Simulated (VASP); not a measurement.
# MoS2 (w_r2.pb) in VASP: single point with PBEsol+D3(BJ)

Aim: the single point of MoS2 (w_r2.pb) with PBEsol+D3(BJ).

Program: VASP 6.6.1. These are calculated values, not measurements. Logs are shortened: lines on timing, memory, paths and dates and some standing lists are left out, and cuts for length are marked.

## (1) The cell of the first run

The cell holds a slab with vacuum, 3 atoms: a = 3.117 Å, b = 3.117 Å, c = 25.082 Å, α = 90.00°, β = 90.00°, γ = 120.00°.

## (2) Single point, PBEsol+D3(BJ)

INCAR

```
SYSTEM = MoS2
  PREC = Accurate
  ENCUT = 400
  EDIFF = 1E-6
  ISMEAR = 0
  SIGMA = 0.04
  LREAL = .False.
  LASPH = .True.
  NELM = 120
  ALGO = Normal
  ISIF = 2
  LWAVE = .False.
  LCHARG = .False.
  LDIPOL = .True.
  IDIPOL = 3
  DIPOL = 0.5 0.5 0.627
  GGA = PS
  IVDW = 12
  NBANDS = 20
  GGA_COMPAT = .False.
  NELMDL = -8
```

KPOINTS

```
regular mesh
0
Gamma
  12 12 1
  0 0 0
```

POSCAR

```
MoS2
1.0
    3.1167713239      0.0000000000      0.0000000000
   -1.5583856620      2.6992031443      0.0000000000
    0.0000000000      0.0000000000     25.0818443209
S Mo
2 1
Direct
    0.3333333333      0.6666666667      0.5630553133
    0.3333333333      0.6666666667      0.6901930244
    0.6666666667      0.3333333333      0.6278867170
```

Potentials or basis: VASP PAW PBE potentials, release 64 (S, Mo_sv).

Command:

```bash
> cat potpaw_PBE.64/S/POTCAR potpaw_PBE.64/Mo_sv/POTCAR > POTCAR
> mpirun -np 1 vasp_std > vasp.out
```

OUTCAR:

```text
SYSTEM = MoS2
   PREC = Accurate
   ENCUT = 400
   EDIFF = 1E-6
   ISMEAR = 0
   LREAL = .False.
   LASPH = .True.
   NELM = 120
   ISIF = 2
   GGA = PS
   IVDW = 12
   NELMDL = -8
 IVDW          = 12

 ion  position               nearest neighbor table
   1  0.333  0.667  0.563-   3 2.43   3 2.43   3 2.43
   2  0.333  0.667  0.690-   3 2.38   3 2.38   3 2.38
   3  0.667  0.333  0.628-   2 2.38   2 2.38   2 2.38   1 2.43   1 2.43   1 2.43

  LATTYP: Found a hexagonal cell.
 ALAT       =     3.1167713239
 C/A-ratio  =     8.0473803543

  Lattice vectors:

 A1 = (   3.1167713239,   0.0000000000,   0.0000000000)
 A2 = (  -1.5583856620,   2.6992031443,   0.0000000000)
 A3 = (   0.0000000000,   0.0000000000,  25.0818443209)

Analysis of symmetry for initial positions (statically):
=====================================================================
 Subroutine PRICEL returns:
 Original cell was already a primitive cell.

 Routine SETGRP: Setting up the symmetry group for a
 hexagonal supercell.

 Subroutine GETGRP returns: Found  6 space group operations
 (whereof  6 operations were pure point group operations)
 out of a pool of 24 trial point group operations.

The static configuration has the point symmetry C_3v.

Analysis of symmetry for dynamics (positions and initial velocities):
=====================================================================
 Subroutine PRICEL returns:
 Original cell was already a primitive cell.

 Routine SETGRP: Setting up the symmetry group for a
 hexagonal supercell.

 Subroutine GETGRP returns: Found  6 space group operations
 (whereof  6 operations were pure point group operations)
 out of a pool of 24 trial point group operations.

The dynamic configuration has the point symmetry C_3v.

 Subroutine INISYM returns: Found  6 space group operations
 (whereof  6 operations are pure point group operations),
 and found     1 'primitive' translations

----------------------------------------------------------------------------------------

                                     Primitive cell

  volume of cell :     211.0085

  direct lattice vectors                    reciprocal lattice vectors
     3.116771324  0.000000000  0.000000000     0.320844841  0.185239855  0.000000000
    -1.558385662  2.699203144  0.000000000     0.000000000  0.370479711  0.000000000
     0.000000000  0.000000000 25.081844321     0.000000000  0.000000000  0.039869476

  length of vectors
     3.116771324  3.116771324 25.081844321     0.370479711  0.370479711  0.039869476

  position of ions in fractional coordinates (direct lattice)
     0.333333333  0.666666667  0.563055313
     0.333333333  0.666666667  0.690193024
     0.666666667  0.333333333  0.627886717

  ion indices of the primitive-cell ions
   primitive index   ion index
                 1           1
                 2           2
                 3           3

----------------------------------------------------------------------------------------

 KPOINTS: regular mesh

Automatic generation of k-mesh.
 Grid dimensions read from file:
 generate k-points for:   12   12    1

 Generating k-lattice:

  Cartesian coordinates                     Fractional coordinates (reciprocal lattice)
     0.026737070  0.015436655  0.000000000     0.083333333  0.000000000  0.000000000
     0.000000000  0.030873309  0.000000000     0.000000000  0.083333333  0.000000000
     0.000000000  0.000000000  0.039869476     0.000000000  0.000000000  1.000000000

  Length of vectors
     0.030873309  0.030873309  0.039869476

  Shift w.r.t. Gamma in fractional coordinates (k-lattice)
     0.000000000  0.000000000  0.000000000

 Subroutine IBZKPT returns following result:
 ===========================================

 Found     19 irreducible k-points:

 Following reciprocal coordinates:
            Coordinates               Weight
  0.000000  0.000000  0.000000      1.000000
  0.083333  0.000000  0.000000      6.000000
  0.166667  0.000000  0.000000      6.000000
  0.250000  0.000000  0.000000      6.000000
  0.333333  0.000000  0.000000      6.000000
  0.416667  0.000000  0.000000      6.000000
[... 11 lines left out ...]
  0.333333  0.250000  0.000000     12.000000
  0.333333  0.333333  0.000000      2.000000
   k-points           NKPTS =     19   k-points in BZ     NKDIM =     19   number of bands    NBANDS=     20
   number of dos      NEDOS =    301   number of ions     NIONS =      3
   total plane-waves  NPLWV =  67200
   dimension x,y,z NGX =    20 NGY =   20 NGZ =  168
   dimension x,y,z NGXF=    40 NGYF=   40 NGZF=  336
   ions per type =               2   1
   NGX,Y,Z   is equivalent  to a cutoff of  10.67, 10.67, 11.14 a.u.
   NGXF,Y,Z  is equivalent  to a cutoff of  21.34, 21.34, 22.27 a.u.
 SYSTEM =  MoS2
   PREC   = accura    normal or accurate (medium, high low for compatibility)
   ISTART =      0    job   : 0-new  1-cont  2-samecut
   ICHARG =      2    charge: 1-file 2-atom 10-const
   ISPIN  =      1    spin polarized calculation?
   LNONCOLLINEAR =      F non collinear calculations
   LSORBIT =      F    spin-orbit coupling
   LASPH  =      T    aspherical Exc in radial PAW
   ENCUT  =  400.0 eV  29.40 Ry    5.42 a.u.   5.08  5.08 40.90*2*pi/ulx,y,z
   NELM   =    120;   NELMIN=  2; NELMDL= -8     # of ELM steps
   EDIFF  = 0.1E-05   stopping-criterion for ELM
   LREAL  =      F    real-space projection
   EDIFFG = 0.1E-04   stopping-criterion for IOM
   NSW    =      0    number of steps for IOM
   IBRION =     -1    ionic relax: 0-MD 1-quasi-New 2-CG
   NFREE  =      0    steps in history (QN), initial steepest desc. (CG)
   ISIF   =      2    stress and relaxation
   ISYM   =      2    0-nonsym 1-usesym 2-fastsym
   POTIM  = 0.5000    time-step for ionic-motion
   TEBEG  =    0.0;   TEEND  =   0.0 temperature during run
   PSTRESS=    0.0 pullay stress
   NELECT =      26.0000    total number of electrons
   NUPDOWN=      -1.0000    fix difference up-down
   EMIN   =  10.00;   EMAX   =-10.00  energy-range for DOS
   EFERMI =   0.00;   METHOD = LEGACY
   ISMEAR =     0;   SIGMA  =   0.04  broadening in eV -4-tet -1-fermi 0-gaus
   EFERMI_NEDOS =   21; number of points for ismear=-14 and -15
   IALGO  =     38    algorithm
   IMIX   =      4    mixing-type and parameters
     AMIX     =   0.40;   BMIX     =  1.00
     AMIX_MAG =   1.60;   BMIX_MAG =  1.00
  volume/ion in A,a.u.               =      70.34       474.65
  Fermi-wavevector in a.u.,A,eV,Ry     =   0.814640  1.539447  9.029357  0.663639
  Thomas-Fermi vector in A             =   1.924584
   LORBIT       =      0    0 simple, 1 ext, 2 COOP (PROOUT), +10 PAW based schemes
   GGA     = PS    functional components
   LHFCALC =     F    Hartree Fock is set to
   AEXX    =    0.0000 exact exchange contribution
   IVDW    =    12    specifies the selected vdW correction
   LEPSILON=     F    determine dielectric tensor
   LRPA    =     F    only Hartree local field effects (RPA)
 non-spin polarized calculation
 Gauss-broadening in eV      SIGMA  =   0.04
  energy-cutoff  :      400.00
  volume of cell :      211.01
 maximum number of plane-waves:      3867
   NGX = 11   NGY = 11   NGZ = 81

 dipolmoment           0.000000      0.000000     -0.001993 electrons x Angstroem

 number of electron      26.0000004 magnetization

 dipolmoment           0.000000      0.000000      0.001982 electrons x Angstroem

 Free energy of the ion-electron system (eV)
  ---------------------------------------------------
  ext. energy  EPLUGINS =         0.00000000
  ---------------------------------------------------
  free energy    TOTEN  =       -23.38789252 eV

  energy without entropy =      -23.38789252  energy(sigma->0) =      -23.38789252

 E-fermi :  -2.3374     XC(G=0):  -3.1488

 val. band max:       -2.6549507508   @ k =   0.3333   0.3333   0.0000
 cond. band min:      -0.8646563228   @ k =   0.1667   0.1667   0.0000
 fundamental gap:      1.7902944279
 Fermi energy:        -2.3374331015

 k-point     1 :       0.0000    0.0000    0.0000
  band No.  band energies     occupation
      1     -63.3714      2.00000
      2     -37.5935      2.00000
      3     -37.2931      2.00000
      4     -37.2931      2.00000
      5     -16.8921      2.00000
      6     -15.6349      2.00000
[... 12 lines left out ...]
     19       2.9213      0.00000
     20       3.3577      0.00000

 k-point     2 :       0.0833    0.0000    0.0000
  band No.  band energies     occupation
      1     -63.3681      2.00000
      2     -37.5874      2.00000
      3     -37.3247      2.00000
      4     -37.3003      2.00000
      5     -16.7801      2.00000
      6     -15.5844      2.00000
[... 12 lines left out ...]
     19       3.0654      0.00000
     20       3.5180      0.00000

 k-point     3 :       0.1667    0.0000    0.0000
  band No.  band energies     occupation
      1     -63.3591      2.00000
      2     -37.5704      2.00000
      3     -37.4104      2.00000
      4     -37.3197      2.00000
      5     -16.4603      2.00000
      6     -15.4402      2.00000
[... 12 lines left out ...]
     19       3.4824      0.00000
     20       3.9486      0.00000

 k-point     4 :       0.2500    0.0000    0.0000
  band No.  band energies     occupation
      1     -63.3467      2.00000
      2     -37.5474      2.00000
      3     -37.5256      2.00000
      4     -37.3462      2.00000
      5     -15.9831      2.00000
      6     -15.2261      2.00000
[... 314 lines left out ...]
 k-point    18 :       0.3333    0.2500    0.0000
  band No.  band energies     occupation
      1     -63.3173      2.00000
      2     -37.6718      2.00000
      3     -37.5331      2.00000
      4     -37.4920      2.00000
      5     -14.6356      2.00000
      6     -14.5004      2.00000
[... 12 lines left out ...]
     19       5.5942      0.00000
     20       6.6836      0.00000

 k-point    19 :       0.3333    0.3333    0.0000
  band No.  band energies     occupation
      1     -63.3156      2.00000
      2     -37.6359      2.00000
      3     -37.5883      2.00000
      4     -37.4888      2.00000
      5     -14.5708      2.00000
      6     -14.4215      2.00000
[... 12 lines left out ...]
     19       4.8383      0.00000
     20       6.9780      0.00000

------------------------ aborting loop because EDIFF is reached ----------------------------------------

 vacuum level on the upper side and lower side of the slab       (xc-potential included)         0.012        -0.029

 Edisp (eV)   -0.74673

 E8    (eV) :    -0.4896

  FORCE on cell =-STRESS in cart. coord.  units (eV):
  Direction    XX          YY          ZZ          XY          YZ          ZX
  --------------------------------------------------------------------------------------
  -------------------------------------------------------------------------------------
  Total      -0.68161    -0.68161    -1.90869     0.00000     0.00000     0.00000
  in kB      -5.17546    -5.17546   -14.49261     0.00000     0.00000     0.00000
  external pressure =       -8.28 kB  Pullay stress =        0.00 kB

 VOLUME and BASIS-vectors are now :
 -----------------------------------------------------------------------------
  energy-cutoff  :      400.00
  volume of cell :      211.01
      direct lattice vectors                 reciprocal lattice vectors
     3.116771324  0.000000000  0.000000000     0.320844841  0.185239855  0.000000000
    -1.558385662  2.699203144  0.000000000     0.000000000  0.370479711  0.000000000
     0.000000000  0.000000000 25.081844321     0.000000000  0.000000000  0.039869476

 POSITION                                       TOTAL-FORCE (eV/Angst)
 -----------------------------------------------------------------------------------
     -0.00000      1.79947     14.12247         0.000000     -0.000000      1.025199
     -0.00000      1.79947     17.31131         0.000000     -0.000000     -0.080964
      1.55839      0.89973     15.74856        -0.000000      0.000000     -0.944235
 -----------------------------------------------------------------------------------
    total drift:                               -0.000001      0.000000     -0.000025

  FREE ENERGIE OF THE ION-ELECTRON SYSTEM (eV)
  ---------------------------------------------------
  free  energy   TOTEN  =       -24.1346268820 eV

  energy  without entropy=      -24.1346268820  energy(sigma->0) =      -24.13462688

 vacuum level on the upper side and lower side of the slab         3.220         3.177
```

Run time: 2.5 min. Hardware: 1 thread of AMD EPYC 7R13, shared host; peak memory 0.24 GiB.

What came out:

```
Free energy                : -24.1346 eV
Largest force              : 1.025 eV/Å
Band gap on the k mesh     : 1.79 eV, indirect (least direct gap 1.95 eV)
Dispersion energy per atom : -0.249 eV
```

Forces in eV/Å, atoms in the order of the input:
```
S    0.000  0.000  1.025
S    0.000  0.000 -0.081
Mo   0.000  0.000 -0.944
```

Caveat: the PAW data sets were made with another functional, which shifts forces and pressure a little.
